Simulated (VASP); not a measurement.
# ZrH5 (P-62m) in VASP: a series of runs

Runs on ZrH5. Level: PBE. Tasks: single point.

Program: VASP 6.6.1. These are calculated values, not measurements. Logs are shortened: lines on timing, memory, paths and dates and some standing lists are left out, and cuts for length are marked.

### Step 1. The cell of the first run

Symmetry: P-62m, No. 189, hexagonal system. Conventional cell: a = 3.732 Å, b = 3.732 Å, c = 3.316 Å, α = 90.00°, β = 90.00°, γ = 120.00°. Zr (site symmetry -62m) has 12 H at 2.00 to 2.15 Å within 2.6 Å. H (site symmetry m2m) has 10 H at 1.92 to 2.28 Å and 2 Zr at 2.00 Å within 2.5 Å. H (site symmetry -6) has 9 H at 2.12 to 2.15 Å and 3 Zr at 2.15 Å within 2.8 Å.

The cell was built from a structure type or drawn by symmetry, and may not be a known phase.

### Step 2. Single point, PBE

INCAR

```
SYSTEM = ZrH5
ALGO = Normal ; EDIFF = 1E-6
ENCUT = 500 ; GGA = PE
GGA_COMPAT = .FALSE. ; ISIF = 2
ISMEAR = 0 ; LASPH = .TRUE.
LCHARG = .TRUE. ; LELF = .TRUE.
LREAL = .FALSE. ; LVHAR = .TRUE.
LWAVE = .FALSE. ; NBANDS = 18
NELM = 120 ; PREC = Accurate
SIGMA = 0.2
```

KPOINTS

```
k-points
0
G
  4 4 4
  0 0 0
```

POSCAR

```
ZrH5
1.0
    3.7320613572      0.0000000000      0.0000000000
   -1.8660306786      3.2320599438      0.0000000000
    0.0000000000      0.0000000000      3.3159538362
Zr H
1 5
Direct
    0.0000000000      0.0000000000      0.5000000000
    0.0000000000      0.7025106586      0.0000000000
    0.3333333333      0.6666666667      0.5000000000
    0.7025106586      0.0000000000      0.0000000000
    0.6666666667      0.3333333333      0.5000000000
    0.2974893414      0.2974893414      0.0000000000
```

Potentials or basis: VASP PAW PBE potentials, release 64 (Zr_sv, H).

The run is started by

```bash
$ cat potpaw_PBE.64/Zr_sv/POTCAR potpaw_PBE.64/H/POTCAR > POTCAR
$ mpirun -np 1 vasp_std > vasp.out
```

OUTCAR:

```text
SYSTEM = ZrH5
   EDIFF = 1E-6
   ENCUT = 500
   GGA = PE
   ISIF = 2
   ISMEAR = 0
   LASPH = .TRUE.
   LREAL = .FALSE.
   NELM = 120
   PREC = Accurate

 ion  position               nearest neighbor table
   1  0.000  0.000  0.500-   2 2.00   6 2.00   2 2.00   6 2.00   4 2.00   4 2.00   3 2.15   5 2.15
                             3 2.15   5 2.15   5 2.15   3 2.15
   2  0.000  0.703  0.000-   1 2.00   1 2.00
   3  0.333  0.667  0.500-   1 2.15   1 2.15   1 2.15
   4  0.703  0.000  0.000-   1 2.00   1 2.00
   5  0.667  0.333  0.500-   1 2.15   1 2.15   1 2.15
   6  0.297  0.297  0.000-   1 2.00   1 2.00

  LATTYP: Found a hexagonal cell.
 ALAT       =     3.7320613572
 C/A-ratio  =     0.8885046410

  Lattice vectors:

 A1 = (   3.7320613572,   0.0000000000,   0.0000000000)
 A2 = (  -1.8660306786,   3.2320599438,   0.0000000000)
 A3 = (   0.0000000000,   0.0000000000,   3.3159538362)

Analysis of symmetry for initial positions (statically):
=====================================================================
 Subroutine PRICEL returns:
 Original cell was already a primitive cell.

 Routine SETGRP: Setting up the symmetry group for a
 hexagonal supercell.

 Subroutine GETGRP returns: Found 12 space group operations
 (whereof 12 operations were pure point group operations)
 out of a pool of 24 trial point group operations.

The static configuration has the point symmetry D_3h.

Analysis of symmetry for dynamics (positions and initial velocities):
=====================================================================
 Subroutine PRICEL returns:
 Original cell was already a primitive cell.

 Routine SETGRP: Setting up the symmetry group for a
 hexagonal supercell.

 Subroutine GETGRP returns: Found 12 space group operations
 (whereof 12 operations were pure point group operations)
 out of a pool of 24 trial point group operations.

The dynamic configuration has the point symmetry D_3h.

 Subroutine INISYM returns: Found 12 space group operations
 (whereof 12 operations are pure point group operations),
 and found     1 'primitive' translations

----------------------------------------------------------------------------------------

                                     Primitive cell

  volume of cell :      39.9979

  direct lattice vectors                    reciprocal lattice vectors
     3.732061357  0.000000000  0.000000000     0.267948435  0.154700101  0.000000000
    -1.866030679  3.232059944  0.000000000     0.000000000  0.309400202  0.000000000
     0.000000000  0.000000000  3.315953836     0.000000000  0.000000000  0.301572353

  length of vectors
     3.732061357  3.732061357  3.315953836     0.309400202  0.309400202  0.301572353

  position of ions in fractional coordinates (direct lattice)
     0.000000000  0.000000000  0.500000000
     0.000000000  0.702510659  0.000000000
     0.333333333  0.666666667  0.500000000
     0.702510659  0.000000000  0.000000000
     0.666666667  0.333333333  0.500000000
     0.297489341  0.297489341  0.000000000

  ion indices of the primitive-cell ions
   primitive index   ion index
                 1           1
                 2           2
                 3           3
                 4           4
                 5           5
                 6           6

----------------------------------------------------------------------------------------

 KPOINTS: k-points

Automatic generation of k-mesh.
 Grid dimensions read from file:
 generate k-points for:    4    4    4

 Generating k-lattice:

  Cartesian coordinates                     Fractional coordinates (reciprocal lattice)
     0.066987109  0.038675025  0.000000000     0.250000000  0.000000000  0.000000000
     0.000000000  0.077350051  0.000000000     0.000000000  0.250000000  0.000000000
     0.000000000  0.000000000  0.075393088     0.000000000  0.000000000  0.250000000

  Length of vectors
     0.077350051  0.077350051  0.075393088

  Shift w.r.t. Gamma in fractional coordinates (k-lattice)
     0.000000000  0.000000000  0.000000000

 Subroutine IBZKPT returns following result:
 ===========================================

 Found     12 irreducible k-points:

 Following reciprocal coordinates:
            Coordinates               Weight
  0.000000  0.000000  0.000000      1.000000
  0.250000  0.000000  0.000000      6.000000
  0.500000  0.000000  0.000000      3.000000
  0.250000  0.250000  0.000000      6.000000
  0.000000  0.000000  0.250000      2.000000
  0.250000  0.000000  0.250000     12.000000
  0.500000  0.000000  0.250000      6.000000
  0.250000  0.250000  0.250000     12.000000
  0.000000  0.000000  0.500000      1.000000
  0.250000  0.000000  0.500000      6.000000
  0.500000  0.000000  0.500000      3.000000
  0.250000  0.250000  0.500000      6.000000
   k-points           NKPTS =     12   k-points in BZ     NKDIM =     12   number of bands    NBANDS=     18
   number of dos      NEDOS =    301   number of ions     NIONS =      6
   total plane-waves  NPLWV =  18816
   dimension x,y,z NGX =    28 NGY =   28 NGZ =   24
   dimension x,y,z NGXF=    56 NGYF=   56 NGZF=   48
   ions per type =               1   5
   NGX,Y,Z   is equivalent  to a cutoff of  12.47, 12.47, 12.03 a.u.
   NGXF,Y,Z  is equivalent  to a cutoff of  24.95, 24.95, 24.06 a.u.
 SYSTEM =  ZrH5
   PREC   = accura    normal or accurate (medium, high low for compatibility)
   ISTART =      0    job   : 0-new  1-cont  2-samecut
   ICHARG =      2    charge: 1-file 2-atom 10-const
   ISPIN  =      1    spin polarized calculation?
   LNONCOLLINEAR =      F non collinear calculations
   LSORBIT =      F    spin-orbit coupling
   LASPH  =      T    aspherical Exc in radial PAW
   ENCUT  =  500.0 eV  36.75 Ry    6.06 a.u.   6.80  6.80  6.05*2*pi/ulx,y,z
   NELM   =    120;   NELMIN=  2; NELMDL= -5     # of ELM steps
   EDIFF  = 0.1E-05   stopping-criterion for ELM
   LREAL  =      F    real-space projection
   EDIFFG = 0.1E-04   stopping-criterion for IOM
   NSW    =      0    number of steps for IOM
   IBRION =     -1    ionic relax: 0-MD 1-quasi-New 2-CG
   NFREE  =      0    steps in history (QN), initial steepest desc. (CG)
   ISIF   =      2    stress and relaxation
   ISYM   =      2    0-nonsym 1-usesym 2-fastsym
   POTIM  = 0.5000    time-step for ionic-motion
   TEBEG  =    0.0;   TEEND  =   0.0 temperature during run
   PSTRESS=    0.0 pullay stress
   NELECT =      17.0000    total number of electrons
   NUPDOWN=      -1.0000    fix difference up-down
   EMIN   =  10.00;   EMAX   =-10.00  energy-range for DOS
   EFERMI =   0.00;   METHOD = LEGACY
   ISMEAR =     0;   SIGMA  =   0.20  broadening in eV -4-tet -1-fermi 0-gaus
   EFERMI_NEDOS =   21; number of points for ismear=-14 and -15
   IALGO  =     38    algorithm
   IMIX   =      4    mixing-type and parameters
     AMIX     =   0.40;   BMIX     =  1.00
     AMIX_MAG =   1.60;   BMIX_MAG =  1.00
  volume/ion in A,a.u.               =       6.67        44.99
  Fermi-wavevector in a.u.,A,eV,Ry     =   1.230870  2.326007 20.613390  1.515041
  Thomas-Fermi vector in A             =   2.365702
   LORBIT       =      0    0 simple, 1 ext, 2 COOP (PROOUT), +10 PAW based schemes
   GGA     = PE    functional components
   LHFCALC =     F    Hartree Fock is set to
   AEXX    =    0.0000 exact exchange contribution
   IVDW    =     0    specifies the selected vdW correction
   LEPSILON=     F    determine dielectric tensor
   LRPA    =     F    only Hartree local field effects (RPA)
 non-spin polarized calculation
 Gauss-broadening in eV      SIGMA  =   0.20
  energy-cutoff  :      500.00
  volume of cell :       40.00
 maximum number of plane-waves:      1020
 NGX is ok and might be reduce to    28
   NGX = 13   NGY = 13   NGZ = 13

 number of electron      17.0000000 magnetization

 Free energy of the ion-electron system (eV)
  ---------------------------------------------------
  ext. energy  EPLUGINS =         0.00000000
  ---------------------------------------------------
  free energy    TOTEN  =       -25.33573810 eV

  energy without entropy =      -25.32433125  energy(sigma->0) =      -25.33003467

 E-fermi :   4.4847     XC(G=0): -10.6339

 val. band max:        4.1568013595   @ k =   0.2500   0.0000   0.2500
 cond. band min:       4.5372922546   @ k =   0.2500   0.0000   0.0000
 fundamental gap:      0.3804908952
 Fermi energy:         4.4846514813

 k-point     1 :       0.0000    0.0000    0.0000
  band No.  band energies     occupation
      1     -43.4570      2.00000
      2     -21.5090      2.00000
      3     -21.5090      2.00000
      4     -21.1889      2.00000
      5      -4.5648      2.00000
      6       0.5061      2.00000
[... 10 lines left out ...]
     17      17.7463      0.00000
     18      20.4952      0.00000

 k-point     2 :       0.2500    0.0000    0.0000
  band No.  band energies     occupation
      1     -43.4486      2.00000
      2     -21.6291      2.00000
      3     -21.5334      2.00000
      4     -21.1794      2.00000
      5      -3.5914      2.00000
      6       0.7363      2.00000
[... 10 lines left out ...]
     17      18.1169      0.00000
     18      19.7654      0.00000

 k-point     3 :       0.5000    0.0000    0.0000
  band No.  band energies     occupation
      1     -43.4403      2.00000
      2     -21.7457      2.00000
      3     -21.5576      2.00000
      4     -21.1697      2.00000
      5      -1.7599      2.00000
      6      -0.7763      2.00000
[... 10 lines left out ...]
     17      17.6802      0.00000
     18      20.8384      0.00000

 k-point     4 :       0.2500    0.2500    0.0000
  band No.  band energies     occupation
      1     -43.4403      2.00000
      2     -21.6995      2.00000
      3     -21.6053      2.00000
      4     -21.1697      2.00000
      5      -1.9761      2.00000
      6      -0.0465      2.00000
[... 10 lines left out ...]
     17      17.8085      0.00000
     18      19.8619      0.00000

 k-point     5 :       0.0000    0.0000    0.2500
  band No.  band energies     occupation
      1     -43.4381      2.00000
      2     -21.4814      2.00000
      3     -21.4814      2.00000
      4     -21.4571      2.00000
      5      -3.5717      2.00000
      6       0.4389      2.00000
[... 10 lines left out ...]
     17      17.3935      0.00000
     18      18.5740      0.00000

 k-point     6 :       0.2500    0.0000    0.2500
  band No.  band energies     occupation
      1     -43.4299      2.00000
      2     -21.5970      2.00000
      3     -21.5049      2.00000
      4     -21.4413      2.00000
      5      -2.6574      2.00000
      6       1.0210      2.00000
[... 10 lines left out ...]
     17      18.1008      0.00000
     18      19.1962      0.00000

 k-point     7 :       0.5000    0.0000    0.2500
  band No.  band energies     occupation
      1     -43.4218      2.00000
      2     -21.7089      2.00000
      3     -21.5282      2.00000
      4     -21.4260      2.00000
      5      -0.7449      2.00000
      6      -0.5647      2.00000
[... 10 lines left out ...]
     17      17.9771      0.00000
     18      18.9864      0.00000

 k-point     8 :       0.2500    0.2500    0.2500
  band No.  band energies     occupation
      1     -43.4218      2.00000
      2     -21.6645      2.00000
      3     -21.5740      2.00000
      4     -21.4260      2.00000
      5      -1.2002      2.00000
      6       0.3435      2.00000
[... 10 lines left out ...]
     17      17.5617      0.00000
     18      20.1538      0.00000

 k-point     9 :       0.0000    0.0000    0.5000
  band No.  band energies     occupation
      1     -43.4191      2.00000
      2     -21.7117      2.00000
      3     -21.4536      2.00000
      4     -21.4536      2.00000
      5      -1.7912      2.00000
      6      -0.7553      2.00000
[... 10 lines left out ...]
     17      20.1394      0.00000
     18      20.1394      0.00000

 k-point    10 :       0.2500    0.0000    0.5000
  band No.  band energies     occupation
      1     -43.4111      2.00000
      2     -21.6910      2.00000
      3     -21.5641      2.00000
      4     -21.4761      2.00000
      5      -0.7246      2.00000
      6      -0.5607      2.00000
[... 10 lines left out ...]
     17      16.9779      0.00000
     18      17.9004      0.00000

 k-point    11 :       0.5000    0.0000    0.5000
  band No.  band energies     occupation
      1     -43.4031      2.00000
      2     -21.6717      2.00000
      3     -21.6703      2.00000
      4     -21.4985      2.00000
      5      -0.2222      2.00000
      6       0.5982      2.00000
[... 10 lines left out ...]
     17      16.3866      0.00000
     18      18.6638      0.00000

 k-point    12 :       0.2500    0.2500    0.5000
  band No.  band energies     occupation
      1     -43.4031      2.00000
      2     -21.6703      2.00000
      3     -21.6291      2.00000
      4     -21.5424      2.00000
      5      -0.0736      2.00000
      6       0.7487      2.00000
[... 10 lines left out ...]
     17      17.9910      0.00000
     18      18.1083      0.00000

------------------------ aborting loop because EDIFF is reached ----------------------------------------

  FORCE on cell =-STRESS in cart. coord.  units (eV):
  Direction    XX          YY          ZZ          XY          YZ          ZX
  --------------------------------------------------------------------------------------
  -------------------------------------------------------------------------------------
  Total       -0.2015137     -0.2015137     -0.1303445      0.0000000     -0.0000000      0.0000000
  in kB       -8.0719499     -8.0719499     -5.2211574      0.0000000     -0.0000000      0.0000000
  external PRESSURE =      -7.1216857 kB  Pullay stress =       0.0000000 kB

 VOLUME and BASIS-vectors are now :
 -----------------------------------------------------------------------------
  energy-cutoff  :      500.00
  volume of cell :       40.00
      direct lattice vectors                 reciprocal lattice vectors
     3.732061357  0.000000000  0.000000000     0.267948435  0.154700101  0.000000000
    -1.866030679  3.232059944  0.000000000     0.000000000  0.309400202  0.000000000
     0.000000000  0.000000000  3.315953836     0.000000000  0.000000000  0.301572353

 POSITION                                       TOTAL-FORCE (eV/Angst)
 -----------------------------------------------------------------------------------
      0.00000      0.00000      1.65798        -0.000000     -0.000000      0.000000
     -1.31091      2.27056      0.00000        -0.017425      0.030181     -0.000000
     -0.00000      2.15471      1.65798        -0.000000     -0.000000      0.000000
      2.62181      0.00000      0.00000         0.034850      0.000000     -0.000000
      1.86603      1.07735      1.65798        -0.000000      0.000000      0.000000
      0.55512      0.96150      0.00000        -0.017425     -0.030181      0.000000
 -----------------------------------------------------------------------------------
    total drift:                                0.000000      0.000000     -0.000000

  FREE ENERGIE OF THE ION-ELECTRON SYSTEM (eV)
  ---------------------------------------------------
  free  energy   TOTEN  =       -25.3357380982 eV

  energy  without entropy=      -25.3243312515  energy(sigma->0) =      -25.33003467
```

It took 18 s on 1 thread of AMD EPYC, shared host; peak memory 0.12 GiB.

Results:

```yaml
Free_energy: -25.3357 eV
Pressure: -0.7 GPa
Largest_force: 0.035 eV/Å
Band_gap_on_the_k_mesh: zero (an odd number of electrons rules out a gap without spin polarisation)
```

Forces in eV/Å, atoms in the order of the input:
```
Zr   0.000  0.000  0.000
H   -0.017  0.030  0.000
H    0.000  0.000  0.000
H    0.035  0.000  0.000
H    0.000  0.000  0.000
H   -0.017 -0.030  0.000
```

Stress tensor (GPa, compression positive):
```
-0.81  0.00  0.00
 0.00 -0.81  0.00
 0.00  0.00 -0.52
```

Levels at points of the mesh, in eV from the Fermi level:
```tsv
k point	band 5	band 6	band 7	band 8	band 9	band 10	band 11	band 12
(0.00, 0.00, 0.00)	-9.05	-3.98	-0.38	-0.38	0.49	3.79	3.79	3.98
(0.50, 0.00, 0.00)	-6.24	-5.26	-3.80	1.06	1.69	2.44	3.68	4.02
(0.00, 0.00, 0.50)	-6.28	-5.24	-1.23	-1.23	1.04	1.50	1.50	6.12
(0.50, 0.00, 0.50)	-4.71	-3.89	-2.92	-2.69	-1.96	3.99	4.80	5.96
```

Caveat: the k points lie up to 0.49 Å⁻¹ apart, too coarse for converged energies and pressures of a metal.

[end of part 1 of 2]
